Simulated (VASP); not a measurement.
# Pt (Fm-3m) in VASP: a series of runs

Runs on Pt. Level: r2SCAN. Tasks: single point, relaxation of cell and atoms.

All numbers are computed with VASP 6.6.1; they aren't measurements. Logs are shortened: lines on timing, memory, paths and dates and some standing lists are left out, and cuts for length are marked.

## 1. The cell of the first run

The structure is cubic, space group Fm-3m (No. 225). The conventional cell has a = 3.943 Å, b = 3.943 Å, c = 3.943 Å, α = 90.00°, β = 90.00°, γ = 90.00°. Within 3.7 Å of Pt (site symmetry m-3m) lie 12 Pt at 2.79 Å.

## 2. Single point, r2SCAN

The input, POSCAR:

```
Pt
1.0
    0.0000000000      1.9715751800      1.9715751800
    1.9715751800      0.0000000000      1.9715751800
    1.9715751800      1.9715751800      0.0000000000
Pt
1
Direct
    0.0000000000      0.0000000000      0.0000000000
```

The input, INCAR.step1:

```
ALGO = Normal
EDIFF = 1E-4
ENCUT = 520
GGA = PE
ISMEAR = 0
LASPH = True
LCHARG = False
LREAL = False
LWAVE = True
NBANDS = 11
NELM = 100
PREC = Accurate
SIGMA = 0.1
```

The input, INCAR.step2:

```
ALGO = Normal
EDIFF = 1E-7
ENCUT = 520
ISIF = 2
ISMEAR = 0
ISTART = 1
LASPH = True
LCHARG = False
LMIXTAU = True
LREAL = False
LWAVE = False
METAGGA = R2SCAN
NBANDS = 11
NELM = 100
PREC = Accurate
SIGMA = 0.1
```

The input, KPOINTS:

```
k-points
0
Gamma
  8 8 8
```

Potentials or basis: VASP PAW PBE potentials, release 64 (Pt).

Launch:

```
$ cat potpaw_PBE.64/Pt/POTCAR > POTCAR
$ cp INCAR.step1 INCAR
$ mpirun -np 1 vasp_std > vasp.out
$ cp INCAR.step2 INCAR
$ mpirun -np 1 vasp_std > vasp.out
```

OUTCAR:

```text
EDIFF = 1E-7
   ENCUT = 520
   ISIF = 2
   ISMEAR = 0
   ISTART = 1
   LASPH = True
   LREAL = False
   METAGGA = R2SCAN
   NELM = 100
   PREC = Accurate

 ion  position               nearest neighbor table
   1  0.000  0.000  0.000-

  LATTYP: Found a face centered cubic cell.
 ALAT       =     3.9431503600

  Lattice vectors:

 A1 = (   0.0000000000,   1.9715751800,   1.9715751800)
 A2 = (   1.9715751800,   0.0000000000,   1.9715751800)
 A3 = (   1.9715751800,   1.9715751800,   0.0000000000)

Analysis of symmetry for initial positions (statically):
=====================================================================
 Subroutine PRICEL returns:
 Original cell was already a primitive cell.

 Routine SETGRP: Setting up the symmetry group for a
 face centered cubic supercell.

 Subroutine GETGRP returns: Found 48 space group operations
 (whereof 48 operations were pure point group operations)
 out of a pool of 48 trial point group operations.

The static configuration has the point symmetry O_h .

Analysis of symmetry for dynamics (positions and initial velocities):
=====================================================================
 Subroutine PRICEL returns:
 Original cell was already a primitive cell.

 Routine SETGRP: Setting up the symmetry group for a
 face centered cubic supercell.

 Subroutine GETGRP returns: Found 48 space group operations
 (whereof 48 operations were pure point group operations)
 out of a pool of 48 trial point group operations.

The dynamic configuration has the point symmetry O_h .

 Subroutine INISYM returns: Found 48 space group operations
 (whereof 48 operations are pure point group operations),
 and found     1 'primitive' translations

----------------------------------------------------------------------------------------

                                     Primitive cell

  volume of cell :      15.3275

  direct lattice vectors                    reciprocal lattice vectors
     0.000000000  1.971575180  1.971575180    -0.253604329  0.253604329  0.253604329
     1.971575180  0.000000000  1.971575180     0.253604329 -0.253604329  0.253604329
     1.971575180  1.971575180  0.000000000     0.253604329  0.253604329 -0.253604329

  length of vectors
     2.788228359  2.788228359  2.788228359     0.439255582  0.439255582  0.439255582

  position of ions in fractional coordinates (direct lattice)
     0.000000000  0.000000000  0.000000000

  ion indices of the primitive-cell ions
   primitive index   ion index
                 1           1

----------------------------------------------------------------------------------------

 KPOINTS: k-points

Automatic generation of k-mesh.
 Grid dimensions read from file:
 generate k-points for:    8    8    8

 Generating k-lattice:

  Cartesian coordinates                     Fractional coordinates (reciprocal lattice)
    -0.031700541  0.031700541  0.031700541     0.125000000  0.000000000  0.000000000
     0.031700541 -0.031700541  0.031700541     0.000000000  0.125000000  0.000000000
     0.031700541  0.031700541 -0.031700541     0.000000000  0.000000000  0.125000000

  Length of vectors
     0.054906948  0.054906948  0.054906948

  Shift w.r.t. Gamma in fractional coordinates (k-lattice)
     0.000000000  0.000000000  0.000000000

 Subroutine IBZKPT returns following result:
 ===========================================

 Found     29 irreducible k-points:

 Following reciprocal coordinates:
            Coordinates               Weight
  0.000000  0.000000  0.000000      1.000000
  0.125000  0.000000  0.000000      8.000000
  0.250000  0.000000  0.000000      8.000000
  0.375000  0.000000  0.000000      8.000000
  0.500000  0.000000  0.000000      4.000000
  0.125000  0.125000  0.000000      6.000000
[... 16 lines left out ...]
  0.500000  0.250000  0.125000     48.000000
 -0.375000  0.250000  0.125000     24.000000
 [... further k-points ...]
   k-points           NKPTS =     29   k-points in BZ     NKDIM =     29   number of bands    NBANDS=     11
   number of dos      NEDOS =    301   number of ions     NIONS =      1
   total plane-waves  NPLWV =  13824
   dimension x,y,z NGX =    24 NGY =   24 NGZ =   24
   dimension x,y,z NGXF=    48 NGYF=   48 NGZF=   48
   ions per type =               1
   NGX,Y,Z   is equivalent  to a cutoff of  14.31, 14.31, 14.31 a.u.
   NGXF,Y,Z  is equivalent  to a cutoff of  28.62, 28.62, 28.62 a.u.
 SYSTEM =  unknown system
   PREC   = accura    normal or accurate (medium, high low for compatibility)
   ISTART =      1    job   : 0-new  1-cont  2-samecut
   ICHARG =      0    charge: 1-file 2-atom 10-const
   ISPIN  =      1    spin polarized calculation?
   LNONCOLLINEAR =      F non collinear calculations
   LSORBIT =      F    spin-orbit coupling
   LASPH  =      T    aspherical Exc in radial PAW
   ENCUT  =  520.0 eV  38.22 Ry    6.18 a.u.   5.18  5.18  5.18*2*pi/ulx,y,z
   NELM   =    100;   NELMIN=  2; NELMDL=  0     # of ELM steps
   EDIFF  = 0.1E-06   stopping-criterion for ELM
   LREAL  =      F    real-space projection
   EDIFFG = 0.1E-05   stopping-criterion for IOM
   NSW    =      0    number of steps for IOM
   IBRION =     -1    ionic relax: 0-MD 1-quasi-New 2-CG
   NFREE  =      0    steps in history (QN), initial steepest desc. (CG)
   ISIF   =      2    stress and relaxation
   ISYM   =      2    0-nonsym 1-usesym 2-fastsym
   POTIM  = 0.5000    time-step for ionic-motion
   TEBEG  =    0.0;   TEEND  =   0.0 temperature during run
   PSTRESS=    0.0 pullay stress
   NELECT =      10.0000    total number of electrons
   NUPDOWN=      -1.0000    fix difference up-down
   EMIN   =  10.00;   EMAX   =-10.00  energy-range for DOS
   EFERMI =   0.00;   METHOD = LEGACY
   ISMEAR =     0;   SIGMA  =   0.10  broadening in eV -4-tet -1-fermi 0-gaus
   EFERMI_NEDOS =   21; number of points for ismear=-14 and -15
   IALGO  =     38    algorithm
   IMIX   =      4    mixing-type and parameters
     AMIX     =   0.40;   BMIX     =  1.00
     AMIX_MAG =   1.60;   BMIX_MAG =  1.00
  volume/ion in A,a.u.               =      15.33       103.43
  Fermi-wavevector in a.u.,A,eV,Ry     =   1.419880  2.683183 27.430132  2.016058
  Thomas-Fermi vector in A             =   2.540854
   LORBIT       =      0    0 simple, 1 ext, 2 COOP (PROOUT), +10 PAW based schemes
   METAGGA = R2SCAN    functional components
   LHFCALC =     F    Hartree Fock is set to
   AEXX    =    0.0000 exact exchange contribution
   IVDW    =     0    specifies the selected vdW correction
   LEPSILON=     F    determine dielectric tensor
   LRPA    =     F    only Hartree local field effects (RPA)
 non-spin polarized calculation
 Gauss-broadening in eV      SIGMA  =   0.10
  energy-cutoff  :      520.00
  volume of cell :       15.33
 maximum number of plane-waves:       428
 NGX is ok and might be reduce to    24

 number of electron      10.0000001 magnetization

 Free energy of the ion-electron system (eV)
  ---------------------------------------------------
  ext. energy  EPLUGINS =         0.00000000
  ---------------------------------------------------
  free energy    TOTEN  =       -51.48438133 eV

  energy without entropy =      -51.47566955  energy(sigma->0) =      -51.48002544

 E-fermi :  10.6237     XC(G=0): -14.5393

 val. band max:       10.6022303543   @ k =   0.5000   0.5000   0.0000
 cond. band min:      10.6261844474   @ k =  -0.2500   0.1250   0.0000
 fundamental gap:      0.0239540932
 Fermi energy:        10.6236798506

 k-point     1 :       0.0000    0.0000    0.0000
  band No.  band energies     occupation
      1       0.3864      2.00000
      2       6.8558      2.00000
      3       6.8558      2.00000
      4       6.8558      2.00000
      5       8.9587      2.00000
      6       8.9587      2.00000
      7      26.2370      0.00000
      8      31.3115      0.00000
      9      31.3115      0.00000
     10      31.3115      0.00000
     11      37.1422      0.00000

 k-point     2 :       0.1250    0.0000    0.0000
  band No.  band energies     occupation
      1       1.0127      2.00000
      2       6.6149      2.00000
      3       7.0773      2.00000
      4       7.0773      2.00000
      5       8.8625      2.00000
      6       8.8625      2.00000
      7      27.1171      0.00000
      8      28.8030      0.00000
      9      32.2442      0.00000
     10      32.2442      0.00000
     11      38.0498      0.00000

 k-point     3 :       0.2500    0.0000    0.0000
  band No.  band energies     occupation
      1       2.4728      2.00000
      2       6.5365      2.00000
      3       7.2179      2.00000
      4       7.2179      2.00000
      5       9.1668      2.00000
      6       9.1668      2.00000
      7      24.6786      0.00000
      8      27.9530      0.00000
      9      34.2397      0.00000
     10      34.2397      0.00000
     11      35.3397      0.00000

 k-point     4 :       0.3750    0.0000    0.0000
  band No.  band energies     occupation
      1       3.2473      2.00000
      2       6.9237      2.00000
      3       6.9237      2.00000
      4       8.3124      2.00000
      5      10.1468      2.00000
      6      10.1468      2.00000
      7      19.8420      0.00000
      8      26.5543      0.00000
      9      31.9620      0.00000
     10      31.9620      0.00000
     11      38.2785      0.00000
[... 239 lines left out ...]
 k-point    22 :       0.3750    0.2500    0.1250
  band No.  band energies     occupation
      1       3.7904      2.00000
      2       5.5264      2.00000
      3       6.8236      2.00000
      4       8.5390      2.00000
      5       8.5833      2.00000
      6      10.6757      0.46203
      7      24.8645      0.00000
      8      26.9951      0.00000
      9      29.5506      0.00000
     10      31.9077      0.00000
     11      35.8608      0.00000

 k-point    23 :       0.5000    0.2500    0.1250
  band No.  band energies     occupation
      1       4.5786      2.00000
      2       6.0491      2.00000
      3       6.3287      2.00000
      4       8.2090      2.00000
      5       9.9209      2.00000
      6      12.6809      0.00000
      7      20.3743      0.00000
      8      25.6472      0.00000
      9      27.7268      0.00000
     10      32.0734      0.00000
     11      36.0855      0.00000

 k-point    24 :      -0.3750    0.2500    0.1250
  band No.  band energies     occupation
      1       4.5827      2.00000
      2       5.8268      2.00000
      3       7.2421      2.00000
      4       7.9349      2.00000
      5      10.4683      1.97197
      6      15.3394      0.00000
      7      16.4221      0.00000
      8      25.9709      0.00000
      9      26.5192      0.00000
     10      30.7932      0.00000
     11      37.9384      0.00000

 [... further k-points ...]

------------------------ aborting loop because EDIFF is reached ----------------------------------------

  FORCE on cell =-STRESS in cart. coord.  units (eV):
  Direction    XX          YY          ZZ          XY          YZ          ZX
  --------------------------------------------------------------------------------------
  -------------------------------------------------------------------------------------
  Total       -0.0659430     -0.0659430     -0.0659430     -0.0000000     -0.0000000      0.0000000
  in kB       -6.8930148     -6.8930148     -6.8930148     -0.0000000     -0.0000000      0.0000000
  external PRESSURE =      -6.8930148 kB  Pullay stress =       0.0000000 kB

 VOLUME and BASIS-vectors are now :
 -----------------------------------------------------------------------------
  energy-cutoff  :      520.00
  volume of cell :       15.33
      direct lattice vectors                 reciprocal lattice vectors
     0.000000000  1.971575180  1.971575180    -0.253604329  0.253604329  0.253604329
     1.971575180  0.000000000  1.971575180     0.253604329 -0.253604329  0.253604329
     1.971575180  1.971575180  0.000000000     0.253604329  0.253604329 -0.253604329

 POSITION                                       TOTAL-FORCE (eV/Angst)
 -----------------------------------------------------------------------------------
      0.00000      0.00000      0.00000         0.000000      0.000000      0.000000
 -----------------------------------------------------------------------------------
    total drift:                               -0.000000      0.000000     -0.000000

  FREE ENERGIE OF THE ION-ELECTRON SYSTEM (eV)
  ---------------------------------------------------
  free  energy   TOTEN  =       -51.4843813289 eV

  energy  without entropy=      -51.4756695461  energy(sigma->0) =      -51.48002544
```

Run time: 14 s. Hardware: 1 thread of Intel Xeon Platinum 8488C (Sapphire Rapids), shared host; peak memory 0.15 GiB.

What came out:

```yaml
Free_energy: -51.4844 eV
Pressure: -0.7 GPa
Band_gap_on_the_k_mesh: zero (bands 5 and 6 overlap by 2.31 eV)
```

Caveat: the PAW data sets were made with another functional, which shifts forces and pressure a little; spin-orbit coupling is left out, which moves the levels of the heavy elements.

## 3. Single point, r2SCAN

This run uses another cell than the first one, of 15.29 Å³/atom.

The input, POSCAR:

```
Pt
1.0
    0.0000000000      1.9699842908      1.9699842908
    1.9699842908      0.0000000000      1.9699842908
    1.9699842908      1.9699842908      0.0000000000
Pt
1
Direct
    0.0000000000      0.0000000000      0.0000000000
```

The input, INCAR.step1:

```
PREC = Accurate
ENCUT = 520
ISMEAR = 0
SIGMA = 0.1
LREAL = False
LASPH = True
NELM = 80
NBANDS = 11
GGA = PE
ALGO = Normal
EDIFF = 1E-4
LWAVE = True
LCHARG = False
```

The input, INCAR.step2:

```
PREC = Accurate
ENCUT = 520
EDIFF = 1E-6
ISMEAR = 0
SIGMA = 0.1
LREAL = False
LASPH = True
NELM = 80
ALGO = Normal
ISIF = 2
LWAVE = False
LCHARG = False
METAGGA = R2SCAN
LMIXTAU = True
NBANDS = 11
ISTART = 1
```

The input, KPOINTS:

```
regular mesh
0
Gamma
  18 18 18
```

Potentials or basis: VASP PAW PBE potentials, release 64 (Pt).

Launch:

```
$ cat potpaw_PBE.64/Pt/POTCAR > POTCAR
$ cp INCAR.step1 INCAR
$ mpirun -np 1 vasp_std > vasp.out
$ cp INCAR.step2 INCAR
$ mpirun -np 1 vasp_std > vasp.out
```

It took 60 s on 1 thread of Intel Xeon Platinum 8488C (Sapphire Rapids), shared host; peak memory 0.17 GiB.

Results (log left out):

```
Free energy            : -51.5017 eV
Pressure               : 0.7 GPa
Band gap on the k mesh : zero (bands 5 and 6 overlap by 2.32 eV)
```

Levels at points of the mesh, in eV from the Fermi level:
```tsv
k point	band 2	band 3	band 4	band 5	band 6	band 7	band 8	band 9
(0.00, 0.00, 0.00)	-3.83	-3.83	-3.83	-1.72	-1.72	15.52	20.61	20.61
(0.50, 0.00, 0.00)	-3.93	-3.93	-0.25	0.02	0.02	6.05	15.16	19.86
(0.50, 0.50, 0.00)	-6.72	-0.06	0.51	0.51	1.97	9.19	11.98	11.98
```

Caveat: the PAW data sets were made with another functional, which shifts forces and pressure a little; spin-orbit coupling is left out, which moves the levels of the heavy elements.

[end of part 1 of 2]

The gap in the log of VASP goes by the Fermi energy; the results here count the filled bands.